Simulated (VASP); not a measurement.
# Sr3AlInSn2 (P1) in VASP: a series of runs

Runs on Sr3AlInSn2. Level: PBE. Tasks: single point.

Program: VASP 6.6.1. These are calculated values, not measurements. Logs are shortened: lines on timing, memory, paths and dates and some standing lists are left out, and cuts for length are marked.

### Step 1. The cell of the first run

The typed cell holds 7 atoms: a = 4.960 Å, b = 4.615 Å, c = 10.820 Å, α = 78.13°, β = 104.65°, γ = 90.01°.

### Step 2. Single point, PBE

Contents of INCAR:

```
  PREC = Accurate
  ENCUT = 400
  EDIFF = 1E-6
  ISMEAR = -1
  SIGMA = 0.1
  LREAL = F
  LASPH = T
  NELM = 120
  ALGO = Normal
  ISIF = 2
  LWAVE = F
  LCHARG = T
  GGA = PE
  LELF = T
  LVHAR = T
  NBANDS = 46
  GGA_COMPAT = F
```

Contents of KPOINTS:

```
regular mesh
0
Gamma
  3 3 2
```

Contents of POSCAR:

```
Sr3AlInSn2
1.0
   -0.0006740000     -0.0630760000      4.9599940000
    4.6150540000     -0.0185410000     -0.0006090000
    2.2667640000     10.2535520000     -2.6065740000
Sn Al In Sr
2 1 1 3
Direct
    0.3569393387      0.6496078497      0.7128339218
    0.6067353909      0.3609218266      0.2964623667
    0.4274718733      0.0474799025      0.8641776568
    0.5598186803      0.9304418335      0.1359131397
    0.0133088699      0.5404333733      0.9963038804
    0.2037987080      0.8153919565      0.3698547576
    0.8336762352      0.2048298304      0.6476625575
```

Potentials or basis: VASP PAW PBE potentials, release 64 (Sn_d, Al, In_d, Sr_sv).

Command:

```bash
cat potpaw_PBE.64/Sn_d/POTCAR potpaw_PBE.64/Al/POTCAR potpaw_PBE.64/In_d/POTCAR potpaw_PBE.64/Sr_sv/POTCAR > POTCAR
mpirun -np 1 vasp_std > vasp.out
```

OUTCAR:

```text
PREC = Accurate
   ENCUT = 400
   EDIFF = 1E-6
   ISMEAR = -1
   LREAL = F
   LASPH = T
   NELM = 120
   ISIF = 2
   GGA = PE

 ion  position               nearest neighbor table
   1  0.357  0.650  0.713-   3 2.67   3 2.89   7 3.33   7 3.43   7 3.48   6 3.51   7 3.57   5 3.82
                             5 3.82
   2  0.607  0.361  0.296-   4 2.81   4 2.87   6 3.24   6 3.31   7 3.60   6 3.65   6 3.71   5 3.74
                             5 4.18
   3  0.427  0.047  0.864-   1 2.67   4 2.78   1 2.89   7 3.24   7 3.43   5 3.44   5 3.53   5 3.78
                             5 3.86
   4  0.560  0.930  0.136-   3 2.78   2 2.81   2 2.87   6 3.39   5 3.45   6 3.50   5 3.66   5 3.71
                             5 3.90
   5  0.013  0.540  0.996-   3 3.44   4 3.45   3 3.53   4 3.66   4 3.71   2 3.74   3 3.78   1 3.82
                             1 3.82   3 3.86   4 3.90   2 4.18   7 4.24   7 4.26   6 4.36   6 4.57
   6  0.204  0.815  0.370-   2 3.24   2 3.31   4 3.39   4 3.50   1 3.51   2 3.65   2 3.71   7 4.30
                             5 4.36   7 4.42   7 4.43   7 4.54   5 4.57
   7  0.834  0.205  0.648-   3 3.24   1 3.33   1 3.43   3 3.43   1 3.48   1 3.57   2 3.60   5 4.24
                             5 4.26   6 4.30   6 4.42   6 4.43   6 4.54

  LATTYP: Found a triclinic cell.
 ALAT       =    10.8197863041
 B/A-ratio  =     0.4584559212
 C/A-ratio  =     0.4265418147
 COS(alpha) =     0.0002167370
 COS(beta)  =     0.2057246073
 COS(gamma) =     0.2529675290

  Lattice vectors:

 A1 = (  -2.2667640000, -10.2535520000,   2.6065740000)
 A2 = (  -0.0006740000,  -0.0630760000,   4.9599940000)
 A3 = (  -4.6150540000,   0.0185410000,   0.0006090000)

Analysis of symmetry for initial positions (statically):
=====================================================================
 Subroutine PRICEL returns:
 Original cell was already a primitive cell.

 Routine SETGRP: Setting up the symmetry group for a
 triclinic supercell.

 Subroutine GETGRP returns: Found  1 space group operations
 (whereof  1 operations were pure point group operations)
 out of a pool of  2 trial point group operations.

The static configuration has the point symmetry C_1 .

Analysis of symmetry for dynamics (positions and initial velocities):
=====================================================================
 Subroutine PRICEL returns:
 Original cell was already a primitive cell.

 Routine SETGRP: Setting up the symmetry group for a
[... 95 lines left out ...]
   ISPIN  =      1    spin polarized calculation?
   LNONCOLLINEAR =      F non collinear calculations
   LSORBIT =      F    spin-orbit coupling
   LASPH  =      T    aspherical Exc in radial PAW
   ENCUT  =  400.0 eV  29.40 Ry    5.42 a.u.   8.09  7.53 17.64*2*pi/ulx,y,z
   NELM   =    120;   NELMIN=  2; NELMDL= -5     # of ELM steps
   EDIFF  = 0.1E-05   stopping-criterion for ELM
   LREAL  =      F    real-space projection
[... 7 lines left out ...]
   TEBEG  =    0.0;   TEEND  =   0.0 temperature during run
   PSTRESS=    0.0 pullay stress
   NELECT =      74.0000    total number of electrons
   NUPDOWN=      -1.0000    fix difference up-down
   EMIN   =  10.00;   EMAX   =-10.00  energy-range for DOS
   EFERMI =   0.00;   METHOD = LEGACY
   ISMEAR =    -1;   SIGMA  =   0.10  broadening in eV -4-tet -1-fermi 0-gaus
   EFERMI_NEDOS =   21; number of points for ismear=-14 and -15
   IALGO  =     38    algorithm
   IMIX   =      4    mixing-type and parameters
     AMIX     =   0.40;   BMIX     =  1.00
     AMIX_MAG =   1.60;   BMIX_MAG =  1.00
  volume/ion in A,a.u.               =      33.45       225.74
  Fermi-wavevector in a.u.,A,eV,Ry     =   1.115102  2.107236 16.918186  1.243452
  Thomas-Fermi vector in A             =   2.251703
   LORBIT       =      0    0 simple, 1 ext, 2 COOP (PROOUT), +10 PAW based schemes
   GGA     = PE    functional components
   LHFCALC =     F    Hartree Fock is set to
   AEXX    =    0.0000 exact exchange contribution
   IVDW    =     0    specifies the selected vdW correction
   LEPSILON=     F    determine dielectric tensor
   LRPA    =     F    only Hartree local field effects (RPA)
 non-spin polarized calculation
  energy-cutoff  :      400.00
  volume of cell :      234.16
 maximum number of plane-waves:      4287
   NGX = 17   NGY = 15   NGZ = 35

 number of electron      74.0000003 magnetization

 Free energy of the ion-electron system (eV)
  ---------------------------------------------------
  ext. energy  EPLUGINS =         0.00000000
  ---------------------------------------------------
  free energy    TOTEN  =       -22.05072890 eV

  energy without entropy =      -21.92538922  energy(sigma->0) =      -21.98805906

 E-fermi :   4.2613     XC(G=0):  -8.8205

 val. band max:        4.2491632568   @ k =   0.3333   0.3333   0.5000
 cond. band min:       4.2810706398   @ k =  -0.3333   0.3333   0.0000
 fundamental gap:      0.0319073830
 Fermi energy:         4.2612562061

 k-point     1 :       0.0000    0.0000    0.0000
  band No.  band energies     occupation
      1     -31.7058      2.00000
      2     -31.6498      2.00000
      3     -31.5802      2.00000
      4     -16.7238      2.00000
      5     -16.7030      2.00000
      6     -16.6626      2.00000
[... 479 lines left out ...]
     45       7.8793      0.00000
     46       8.0101      0.00000

------------------------ aborting loop because EDIFF is reached ----------------------------------------

  FORCE on cell =-STRESS in cart. coord.  units (eV):
  Direction    XX          YY          ZZ          XY          YZ          ZX
  --------------------------------------------------------------------------------------
  -------------------------------------------------------------------------------------
  Total        2.1130856     -0.8615632      1.1271099      0.6023856      0.2832429      0.1826759
  in kB       14.4582178     -5.8950140      7.7119454      4.1216612      1.9380128      1.2499107
  external PRESSURE =       5.4250497 kB  Pullay stress =       0.0000000 kB

 VOLUME and BASIS-vectors are now :
 -----------------------------------------------------------------------------
  energy-cutoff  :      400.00
  volume of cell :      234.16
      direct lattice vectors                 reciprocal lattice vectors
    -0.000674000 -0.063076000  4.959994000     0.000233058  0.051366988  0.202266410
     4.615054000 -0.018541000 -0.000609000     0.216489242 -0.048007234 -0.000581088
     2.266764000 10.253552000 -2.606574000     0.000392901  0.097756360  0.001243216

 POSITION                                       TOTAL-FORCE (eV/Angst)
 -----------------------------------------------------------------------------------
      4.61356      7.27452     -0.08803        -0.300808      0.174150      0.130486
      2.33728      2.99483      2.23643        -0.323216      0.276090      0.463736
      2.17772      8.83305     -0.13231         0.771870      0.553797      0.164773
      4.60174      1.34103      2.42186         0.383172     -0.852842      0.269143
      4.75251     10.20479     -2.53126        -0.457031     -0.028878     -0.199240
      4.60131      3.76435      0.04629         0.169071      0.209120     -0.579250
      2.41284      6.58446      2.44672        -0.243058     -0.331437     -0.249648
 -----------------------------------------------------------------------------------
    total drift:                                0.000816      0.001683      0.000443

  FREE ENERGIE OF THE ION-ELECTRON SYSTEM (eV)
  ---------------------------------------------------
  free  energy   TOTEN  =       -22.0507288961 eV

  energy  without entropy=      -21.9253892171  energy(sigma->0) =      -21.98805906
```

stdout:

```text
POSCAR found type information on POSCAR SnAlInSr
 POSCAR found :  4 types and       7 ions
 scaLAPACK will be used
 LDA part: xc-table for (Slater+PW92), standard interpolation
 POSCAR, INCAR and KPOINTS ok, starting setup
 FFT: planning ... GRIDC
 FFT: planning ... GRID_SOFT
 FFT: planning ... GRID
 WAVECAR not read
 entering main loop
```

Run time: 84 s. Hardware: 1 thread of Intel Xeon 8481C, shared host; peak memory 0.28 GiB.

What came out:

```
Free energy            : -22.0507 eV
Pressure               : 0.5 GPa
Largest force          : 0.973 eV/Å
Band gap on the k mesh : zero (bands 37 and 38 overlap by 0.16 eV)
```

Forces on the atoms (eV/Å):
```
Sn  -0.301  0.174  0.130
Sn  -0.323  0.276  0.464
Al   0.772  0.554  0.165
In   0.383 -0.853  0.269
Sr  -0.457 -0.029 -0.199
Sr   0.169  0.209 -0.579
Sr  -0.243 -0.331 -0.250
```

Stress tensor (GPa, compression positive):
```
 1.45  0.41  0.12
 0.41 -0.59  0.19
 0.12  0.19  0.77
```

Caveat: the k points lie up to 0.46 Å⁻¹ apart; spin-orbit coupling is left out, which moves the levels of the heavy elements.

### Step 3. Single point, PBE

Contents of INCAR:

```
SYSTEM = Sr3AlInSn2
PREC     = Accurate       ! precision mode
ENCUT    = 400            ! plane-wave cutoff, eV
EDIFF    = 1E-6           ! SCF threshold, eV
ISMEAR   = -1             ! smearing method
SIGMA    = 0.1            ! smearing width, eV
LREAL    = .False.        ! projectors in reciprocal space
LASPH    = .True.         ! aspherical terms in the spheres
NELM     = 120            ! most SCF steps
ALGO     = Normal         ! electronic algorithm
ISIF     = 2              ! what is computed and relaxed
LWAVE    = .False.        ! write WAVECAR
LCHARG   = .True.         ! write CHGCAR
GGA      = PE             ! functional
LELF     = .True.         ! ELF
LVHAR    = .True.       
NBANDS   = 46             ! bands
GGA_COMPAT= .False.
```

Contents of KPOINTS:

```
Automatic mesh
0
Gamma
  3 3 2
  0 0 0
```

Contents of POSCAR:

```
Sr3AlInSn2
1.0
   -0.0006740000     -0.0630760000      4.9599940000
    4.6150540000     -0.0185410000     -0.0006090000
    2.2667640000     10.2535520000     -2.6065740000
Sn Al In Sr
2 1 1 3
Direct
    0.3584477930      0.6512794636      0.7152101853
    0.6052551875      0.3583136554      0.2920273452
    0.4362560976      0.0519887435      0.8699384577
    0.5620047864      0.9320941083      0.1351301452
    0.0107188427      0.5398033753      0.9959305415
    0.2004401246      0.8104199865      0.3677471922
    0.8340167229      0.2081470542      0.6521848910
```

Potentials or basis: VASP PAW PBE potentials, release 64 (Sn_d, Al, In_d, Sr_sv).

Command:

```bash
cat potpaw_PBE.64/Sn_d/POTCAR potpaw_PBE.64/Al/POTCAR potpaw_PBE.64/In_d/POTCAR potpaw_PBE.64/Sr_sv/POTCAR > POTCAR
mpirun -np 1 vasp_std > vasp.out
```

OUTCAR:

```text
SYSTEM = Sr3AlInSn2
   PREC = Accurate
   ENCUT = 400
   EDIFF = 1E-6
   ISMEAR = -1
   LREAL = .False.
   LASPH = .True.
   NELM = 120
   ISIF = 2
   GGA = PE

 ion  position               nearest neighbor table
   1  0.358  0.651  0.715-   3 2.71   3 2.89   7 3.33   7 3.41   7 3.50   6 3.56   7 3.57   5 3.79
                             5 3.80
   2  0.605  0.358  0.292-   4 2.81   4 2.83   6 3.25   6 3.33   6 3.64   7 3.69   6 3.70   5 3.71
                             5 4.14
   3  0.436  0.052  0.870-   1 2.71   4 2.71   1 2.89   7 3.28   7 3.41   5 3.47   5 3.50   5 3.76
                             5 3.79
   4  0.562  0.932  0.135-   3 2.71   2 2.81   2 2.83   6 3.40   5 3.47   6 3.47   5 3.65   5 3.71
                             5 3.88
   5  0.011  0.540  0.996-   3 3.47   4 3.47   3 3.50   4 3.65   2 3.71   4 3.71   3 3.76   3 3.79
                             1 3.79   1 3.80   4 3.88   2 4.14   7 4.20   7 4.21   6 4.33   6 4.57
   6  0.200  0.810  0.368-   2 3.25   2 3.33   4 3.40   4 3.47   1 3.56   2 3.64   2 3.70   7 4.32
                             5 4.33   7 4.45   7 4.49   5 4.57   7 4.62
   7  0.834  0.208  0.652-   3 3.28   1 3.33   1 3.41   3 3.41   1 3.50   1 3.57   2 3.69   5 4.20
                             5 4.21   6 4.32   6 4.45   6 4.49   6 4.62

  LATTYP: Found a triclinic cell.
 ALAT       =    10.8197863041
[... 189 lines left out ...]
      1     -31.6915      2.00000
      2     -31.6592      2.00000
      3     -31.5951      2.00000
      4     -16.7319      2.00000
      5     -16.7101      2.00000
      6     -16.6691      2.00000
[... 479 lines left out ...]
     45       7.8343      0.00000
     46       8.0364      0.00000

------------------------ aborting loop because EDIFF is reached ----------------------------------------

  FORCE on cell =-STRESS in cart. coord.  units (eV):
  Direction    XX          YY          ZZ          XY          YZ          ZX
  --------------------------------------------------------------------------------------
  -------------------------------------------------------------------------------------
  Total        2.0656003     -0.5889488      1.1468531      0.6956031      0.2123643      0.0942439
  in kB       14.1333126     -4.0297233      7.8470326      4.7594764      1.4530455      0.6448382
  external PRESSURE =       5.9835406 kB  Pullay stress =       0.0000000 kB

 VOLUME and BASIS-vectors are now :
 -----------------------------------------------------------------------------
  energy-cutoff  :      400.00
  volume of cell :      234.16
      direct lattice vectors                 reciprocal lattice vectors
    -0.000674000 -0.063076000  4.959994000     0.000233058  0.051366988  0.202266410
     4.615054000 -0.018541000 -0.000609000     0.216489242 -0.048007234 -0.000581088
     2.266764000 10.253552000 -2.606574000     0.000392901  0.097756360  0.001243216

 POSITION                                       TOTAL-FORCE (eV/Angst)
 -----------------------------------------------------------------------------------
      4.62666      7.29876     -0.08675        -0.157445      0.236643      0.107734
      2.31519      2.94950      2.24065        -0.174711      0.459224      0.422660
      2.21158      8.89148     -0.10376         0.617125      0.220566      0.101360
      4.60759      1.33283      2.43475         0.242357     -0.788964      0.228132
      4.74875     10.20114     -2.54313        -0.423262     -0.010840     -0.159061
      4.57359      3.74305      0.03513         0.188433      0.269780     -0.514415
      2.43840      6.63075      2.43662        -0.292497     -0.386409     -0.186410
 -----------------------------------------------------------------------------------
    total drift:                                0.000255     -0.001093      0.000693

  FREE ENERGIE OF THE ION-ELECTRON SYSTEM (eV)
  ---------------------------------------------------
  free  energy   TOTEN  =       -22.0841948152 eV

  energy  without entropy=      -21.9575543425  energy(sigma->0) =      -22.02087458
```

OSZICAR:

```text
N       E                     dE             d eps       ncg     rms          rms(c)
DAV:   1     0.707361817231E+03    0.70736E+03   -0.30169E+04   928   0.152E+03
DAV:   2     0.778993922495E+02   -0.62946E+03   -0.61324E+03   920   0.445E+02
DAV:   3    -0.170016018971E+02   -0.94901E+02   -0.93498E+02  1244   0.176E+02
DAV:   4    -0.221693692533E+02   -0.51678E+01   -0.51367E+01  1264   0.411E+01
DAV:   5    -0.225742534391E+02   -0.40488E+00   -0.40416E+00  1720   0.860E+00    0.260E+01
DAV:   6    -0.221636840469E+02    0.41057E+00   -0.85770E-01  1192   0.497E+00    0.153E+01
DAV:   7    -0.220787909804E+02    0.84893E-01   -0.81205E-01  1224   0.443E+00    0.158E+00
DAV:   8    -0.220839110373E+02   -0.51201E-02   -0.12010E-01  1312   0.142E+00    0.102E+00
DAV:   9    -0.220839117348E+02   -0.69742E-06   -0.93514E-03  1328   0.390E-01    0.474E-01
DAV:  10    -0.220840637852E+02   -0.15205E-03   -0.24636E-03  1152   0.241E-01    0.109E-01
DAV:  11    -0.220841804876E+02   -0.11670E-03   -0.36425E-04  1560   0.771E-02    0.507E-02
DAV:  12    -0.220841905152E+02   -0.10028E-04   -0.37517E-05  1176   0.270E-02    0.159E-02
DAV:  13    -0.220841941271E+02   -0.36119E-05   -0.48866E-06   832   0.112E-02    0.773E-03
DAV:  14    -0.220841948152E+02   -0.68808E-06   -0.12053E-06   808   0.542E-03
   1 F= -.22084195E+02 E0= -.22020875E+02  d E =-.126640E+00
```

stdout:

```text
POSCAR found type information on POSCAR SnAlInSr
 POSCAR found :  4 types and       7 ions
 scaLAPACK will be used
 LDA part: xc-table for (Slater+PW92), standard interpolation
 POSCAR, INCAR and KPOINTS ok, starting setup
 FFT: planning ... GRIDC
 FFT: planning ... GRID_SOFT
 FFT: planning ... GRID
 WAVECAR not read
 entering main loop
```

Run time: 89 s. Hardware: 1 thread of Intel Xeon 8481C, shared host; peak memory 0.28 GiB.

What came out:

- Free energy: -22.0842 eV
- Pressure: 0.6 GPa
- Largest force: 0.856 eV/Å
- Band gap on the k mesh: zero (bands 37 and 38 overlap by 0.17 eV)

Forces on the atoms (eV/Å):
```
Sn  -0.157  0.237  0.108
Sn  -0.175  0.459  0.423
Al   0.617  0.221  0.101
In   0.242 -0.789  0.228
Sr  -0.423 -0.011 -0.159
Sr   0.188  0.270 -0.514
Sr  -0.292 -0.386 -0.186
```

Stress tensor (GPa, compression positive):
```
 1.41  0.48  0.06
 0.48 -0.40  0.15
 0.06  0.15  0.78
```

Caveat: the k points lie up to 0.46 Å⁻¹ apart; spin-orbit coupling is left out, which moves the levels of the heavy elements.

(Continued in part 2 of 2.)

The gap in the log of VASP goes by the Fermi energy; the results here count the filled bands.